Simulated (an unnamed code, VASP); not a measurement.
NaTaO in VASP and in the unnamed code

File INCAR:

```
PREC = Accurate
ENCUT = 600
EDIFF = 1E-7
ISMEAR = 0
SIGMA = 0.2
LREAL = F
LASPH = T
NELM = 120
ALGO = Normal
ISIF = 3
LWAVE = F
LCHARG = F
GGA = PE
IBRION = 2
NSW = 36
EDIFFG = -0.08
GGA_COMPAT = F
NELMIN = 4
```

KPOINTS

```
regular mesh
0
Gamma
  6 6 5
```

Contents of POSCAR:

```
NaTaO
1.0
    3.7477107600      0.0000000000      0.0000000000
   -1.8738553800      3.2456127200      0.0000000000
    0.0000000000      0.0000000000      3.9472649300
Na Ta O
1 1 1
Direct
    0.0000000000      0.0000000000      0.5000000000
    0.6666666700      0.3333333300      0.0000000000
    0.0000000000      0.0000000000      0.0000000000
```

Input for the unnamed code:

```yaml
crystal:
  lattice:
    - [3.74771076, 0.0, 0.0]
    - [-1.87385538, 3.24561272, 0.0]
    - [0.0, 0.0, 3.94726493]
  atoms:
    - { symbol: Na, position: [0.0, 0.0, 0.5] }
    - { symbol: Ta, position: [0.66666667, 0.33333333, 0.0] }
    - { symbol: O, position: [0.0, 0.0, 0.0] }
basis:
  ecutwfc: 420
kpoints:
  mp_grid: { grid: [6, 6, 5] }
hamiltonian:
  xc: pbe
scf:
  occupations: { method: gaussian, width: 0.2 }
  lower_state_search: "off"
output:
  forces: true
  stress: true
  eigenvalues: true
relax:
  adjacent_minimum: "off"
  f_tol: 0.08
  max_steps: 16
  cell: { stress_tol: 0.8 }
```

Alike in both runs: task relaxation of cell and atoms; functional PBE; k mesh 6 × 6 × 5; occupations gaussian, width 0.2 eV; no spin polarisation.

```csv
,VASP,unnamed code
version,VASP 6.6.1,unnamed code
potentials or method,"VASP PAW PBE potentials, release 64 (Na_pv, Ta_pv, O), cutoff 600 eV","scalar-relativistic, plane waves, PAW"
valence electrons in the cell,24,28
```

|  | VASP | unnamed code | unnamed code less VASP |
| --- | --- | --- | --- |
| gap on the k mesh at the Fermi level, each at its own relaxed structure (eV) | none | none | - |
| relaxed volume (Å³/atom) | 18.61 | 19.36 | +0.751 |
| relaxed cell length with the largest relative difference (Å) | 5.394 | 5.636 | +0.2423 |

A gap of «none» marks a metal or a gap that the smearing closes. VASP's potentials hold 24 valence electrons a cell and the unnamed code's 28, so a difference there can come from the potentials and not from the codes.

Spin-orbit coupling is off throughout. Noted on VASP's run: the volume moved by over 15 %.

Run times:

- unnamed code: 33 s of wall time on 1 thread of an Arm Neoverse V1, started by `dft run input.yaml --threads 1 --pin off --max-ram 2560MiB --backend cpu --events-out ev --progress --plain --runs-dir out`.

Each run was timed once on a shared host, so it is rough. The unnamed code's time covers its whole relaxation, of 14 steps. The unnamed code was a development build.
